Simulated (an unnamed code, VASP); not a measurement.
## Two plane-wave programs on SrAl2Te3

```
Sr Al Te
1.0
     6.69843    0.00000    0.00000
    -3.34922    5.80101    0.00000
     0.00000    0.00000    4.07880
Sr Al Te
1 2 3
Direct
  0.00000 0.00000 0.00000
  0.33333 0.66667 0.00000
  0.66667 0.33333 0.00000
  0.50000 0.00000 0.50000
  0.50000 0.50000 0.50000
  0.00000 0.50000 0.50000
```

Alike in both runs: task relaxation of cell and atoms; functional PBE; k mesh 3 × 3 × 4; occupations gaussian, width 0.1 eV; no spin polarisation.

|  | VASP | unnamed code |
| --- | --- | --- |
| version | VASP 6.6.1 | unnamed code |
| potentials or method | VASP PAW PBE potentials, release 64 (Sr_sv, Al, Te), cutoff 600 eV | scalar-relativistic, plane waves, PAW |
| valence electrons in the cell | 34 | 64 |

|  | VASP | unnamed code | unnamed code less VASP |
| --- | --- | --- | --- |
| gap on the k mesh at the Fermi level, each at its own relaxed structure (eV) | none | none | - |
| relaxed volume (Å³/atom) | 30.87 | 30.63 | -0.237 |
| relaxed cell length with the largest relative difference (Å) | 7.436 | 7.403 | -0.0329 |

A gap of «none» marks a metal or a gap that the smearing closes. VASP's potentials hold 34 valence electrons a cell and the unnamed code's 64, so a difference there can come from the potentials and not from the codes.

The k mesh is coarse, so the values compare programs but aren't converged. Spin-orbit coupling is off throughout. Noted on VASP's run: the volume moved by over 15 %.

Cost of the runs:

|  | VASP | unnamed code |
| --- | --- | --- |
| wall time | not given | 16 s |
| run on | 1 core | 1 thread |
| processor | Intel Xeon Platinum 8259CL (Skylake/Cascade Lake) | virtual AMD Turin (Zen 5) |
| launch command | `mpirun -np 1 vasp_std > vasp.out` | `dft run input.yaml --threads 1 --pin off --max-ram 2560MiB --backend cpu --events-out ev --progress --plain --runs-dir out` |

Each run was timed once on a shared host, so it is rough. The unnamed code's time covers its whole relaxation, of 6 steps. The unnamed code was a development build.
